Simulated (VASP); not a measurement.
Set up this calculation in VASP 6.6.1, as the native input.

| Item | Value |
| --- | --- |
| Task | single point |
| Functional | LDA |
| Potentials or basis | VASP PAW LDA potentials, release 64 (Pa, Sb) |
| Cutoff | 520 eV |
| k mesh | 4 × 4 × 4 |
| Occupations | gaussian, width 0.05 eV |
| Spin | collinear spin |
| Starting moments | [1.43, 1.43, 0.0, 0.0] μB |
| Dipole correction | no |
| Further INCAR settings | ALGO = Normal; EDIFF = 1e-06; NBANDS = 30 |

The structure of PaSb lies in POSCAR:

```
PaSb
1.0
    4.8973583854      0.0000000000      0.0000000000
    0.0000000000      4.8973583854      0.0000000000
    0.0000000000      0.0000000000      8.0475170571
Pa Sb
2 2
Direct
    0.0000000000      0.5000000000      0.0000000000
    0.5000000000      0.0000000000      0.5000000000
    0.0000000000      0.0000000000      0.2500000000
    0.0000000000      0.0000000000      0.7500000000
```

One way to write it, as run:

INCAR

```
ALGO     = Normal         # electronic algorithm
EDIFF    = 1E-6           # SCF threshold, eV
ENCUT    = 520            # plane-wave cutoff, eV
ISIF     = 2              # what is computed and relaxed
ISMEAR   = 0              # smearing method
ISPIN    = 2              # spin polarisation
LASPH    = T              # aspherical terms in the spheres
LCHARG   = F              # write CHGCAR
LMAXMIX  = 6              # l up to which the mixer works
LORBIT   = 11             # projections on sites
LREAL    = F              # projectors in reciprocal space
LWAVE    = F              # write WAVECAR
MAGMOM   = 1.43 1.43 0 0  # initial moments
NBANDS   = 30             # bands
NELM     = 150            # most SCF steps
PREC     = Accurate       # precision mode
SIGMA    = 0.05           # smearing width, eV
```

KPOINTS

```
k-points
0
Gamma
  4 4 4
```

Potentials or basis: VASP PAW LDA potentials, release 64 (Pa, Sb).

Command:

```bash
$ cat potpaw_LDA.64/Pa/POTCAR potpaw_LDA.64/Sb/POTCAR > POTCAR
$ mpirun -np 1 vasp_std > vasp.out
```

It gave:

```
Pressure                                              : -7.0 GPa
Net moment                                            : 3.22 μB per cell
Site moments                                          : Pa +1.29; Sb -0.04 μB
Valence electrons inside the program's atomic spheres : Pa 10.31; Sb 2.54
```

Caveat: the cell stands under tension.

It took 3.2 min on 1 thread of Intel(R) Xeon(R) Platinum 8488C (Sapphire Rapids), on a shared host, peak memory 0.35 GiB.
